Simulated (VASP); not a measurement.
YN, 2 atoms in the cell. Symmetry: P-6m2, No. 187, hexagonal system. Conventional cell: a = 3.331 Å, b = 3.331 Å, c = 3.035 Å, α = 90.00°, β = 90.00°, γ = 120.00°. Y (site symmetry -6m2) has 6 N at 2.45 Å and 2 Y at 3.03 Å within 3.2 Å. N (site symmetry -6m2) has 6 Y at 2.45 Å and 2 N at 3.03 Å within 3.2 Å. 

| Quantity | Value |
| --- | --- |
| Program | VASP 6.6.1 |
| Task | single point |
| Functional | PBE |
| Potentials or basis | VASP PAW PBE potentials, release 64 (Y_sv, N) |
| Cutoff | 600 eV |
| k mesh | 12 × 12 × 10 |
| Occupations | gaussian, width 0.05 eV |
| Spin | no spin polarisation |
| Dipole correction | no |
| Further INCAR settings | ALGO = Normal; EDIFF = 1e-06; NBANDS = 15 |

Potentials or basis: VASP PAW PBE potentials, release 64 (Y_sv, N).

Run with:

```console
$ cat potpaw_PBE.64/Y_sv/POTCAR potpaw_PBE.64/N/POTCAR > POTCAR
$ mpirun -np 1 vasp_std > vasp.out
```

Hardware: 1 thread of Intel(R) Xeon(R) Platinum 8488C (Sapphire Rapids), with other jobs on the host.

Problem. Estimate the wall time of this run.

Solution. Wall time 34 s on 1 thread of Intel(R) Xeon(R) Platinum 8488C (Sapphire Rapids), on a shared host, peak memory 0.21 GiB. Counts: scf iterations 14, k points 114.
